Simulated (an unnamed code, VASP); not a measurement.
# Re in VASP and in the unnamed code

Contents of INCAR:

```
ALGO     = Normal         # electronic algorithm
EDIFF    = 1E-6           # SCF threshold, eV
ENCUT    = 520            # plane-wave cutoff, eV
GGA      = RP             # functional
ISIF     = 2              # what is computed and relaxed
ISMEAR   = -1             # smearing method
LASPH    = True           # aspherical terms in the spheres
LCHARG   = False          # write CHGCAR
LREAL    = False          # projectors in reciprocal space
LWAVE    = False          # write WAVECAR
NBANDS   = 14             # bands
NELM     = 100            # most SCF steps
PREC     = Accurate       # precision mode
SIGMA    = 0.1            # smearing width, eV
```

Contents of KPOINTS:

```
k-points
0
Gamma
  16 16 8
```

Contents of POSCAR:

```
Re
1.0
   -1.8475596147      1.5180304713      1.3542316793
    1.5180304713     -1.8475596147      1.3542316793
    3.4216318612      3.4216318612     -1.9577649089
Re
2
Direct
    0.9583635481      0.0416364519      1.0000000000
    0.7916364519      0.2083635481      0.5000000000
```

Input for the unnamed code:

```yaml
crystal:
  lattice:
    - [-1.8475596147, 1.5180304713, 1.3542316793]
    - [1.5180304713, -1.8475596147, 1.3542316793]
    - [3.4216318612, 3.4216318612, -1.9577649089]
  atoms:
    - { symbol: Re, position: [0.9583635481, 0.0416364519, 1.0] }
    - { symbol: Re, position: [0.7916364519, 0.2083635481, 0.5] }
hamiltonian:
  xc: rpbe
  pseudopotentials:
    kind: paw
    paw:
      Re: "pseudopotentials/Re.paw"
basis:
  ecutwfc: 420
  fft_grid_basis: typed
kpoints:
  mp_grid: { grid: [16, 16, 8], shift: [0, 0, 0] }
magnetization:
  spin_polarized: false
scf:
  occupations: { method: fermi_dirac, width: 0.1 }
  lower_state_search: "off"
output:
  stress: true
  write_density: true
  write_potential: true
  elf: true
  volumetric_format: npy
```

Alike in both runs: task single point; functional RPBE; k mesh 16 × 16 × 8; occupations fermi-dirac, width 0.1 eV; no spin polarisation.

|  | VASP | unnamed code |
| --- | --- | --- |
| version | VASP 6.6.1 | unnamed code |
| potentials or method | VASP PAW PBE potentials, release 64 (Re) | plane waves (420 eV) with PAW, scalar-relativistic |
| plane-wave cutoff (eV) | 520 | 420 |
| valence electrons in the cell | 14 | 30 |

The unnamed code gave:

| Quantity | Value |
| --- | --- |
| pressure (GPa) | 15.8 |
| traceless stress, the component that is largest in VASP (GPa) | -0.09 |

**Question.** Estimate VASP's values.

**Answer.** Pressure (GPa): 15.3; traceless stress, the component that is largest in VASP (GPa): -0.19.

VASP's potentials were made for PBE, not for RPBE. VASP's potentials hold 14 valence electrons a cell and the unnamed code's 30, so a difference there can come from the potentials and not from the codes.

Spin-orbit coupling is off throughout.

Cost of the runs:

|  | VASP | unnamed code |
| --- | --- | --- |
| wall time | not given | 3.7 s |
| run on | 1 core | 2 threads |
| processor | Intel Xeon 8259CL | AMD EPYC 9R45 (Zen 5) |
| launch command | `mpirun -np 1 vasp_std > vasp.out` | not recorded |

Each run was timed once on a host shared with other jobs, which can slow it. A time includes anything else that the run computed. The unnamed code was a development build. These times show the scale of the cost.
